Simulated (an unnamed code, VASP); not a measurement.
## Two plane-wave programs on AlN

```
Al N
1.0
     0.00000    2.19000    2.19000
     2.19000    0.00000    2.19000
     2.19000    2.19000    0.00000
Al N
1 1
Direct
  0.00000 0.00000 0.00000
  0.25000 0.25000 0.25000
```

Alike in both runs: task relaxation of cell and atoms; functional r2SCAN; k mesh 10 × 10 × 10; occupations gaussian, width 0.02 eV; no spin polarisation.

```csv
,VASP,unnamed code
version,VASP 6.6.1,unnamed code
potentials or method,"VASP PAW PBE potentials, release 64 (Al, N)","scalar-relativistic, plane waves, PAW"
plane-wave cutoff (eV),660,500
valence electrons in the cell,8,8
```

|  | VASP | unnamed code | unnamed code less VASP |
| --- | --- | --- | --- |
| gap on the k mesh at the Fermi level, each at its own relaxed structure (eV) | 3.94 | 3.93 | -0.001 |
| relaxed volume (Å³/atom) | 10.41 | 10.43 | +0.015 |
| relaxed length of the cell vector where the two differ most in proportion (Å) | 3.088 | 3.090 | +0.0015 |

VASP's potentials were made for PBE, not for r2SCAN.

Time and hardware:

- unnamed code: 9.4 s of wall time on 2 threads of an Intel Xeon Platinum 8259CL (Skylake/Cascade Lake), started by `dft run input.yaml --threads 2 --pin off --max-ram 5120MiB --backend cpu --events-out ev --progress --plain --runs-dir out`.

Each time is that of a single run on a host shared with other jobs, which can slow it. The unnamed code's time covers its whole relaxation, of 4 steps. The unnamed code was a development build. These times show the scale of the cost.
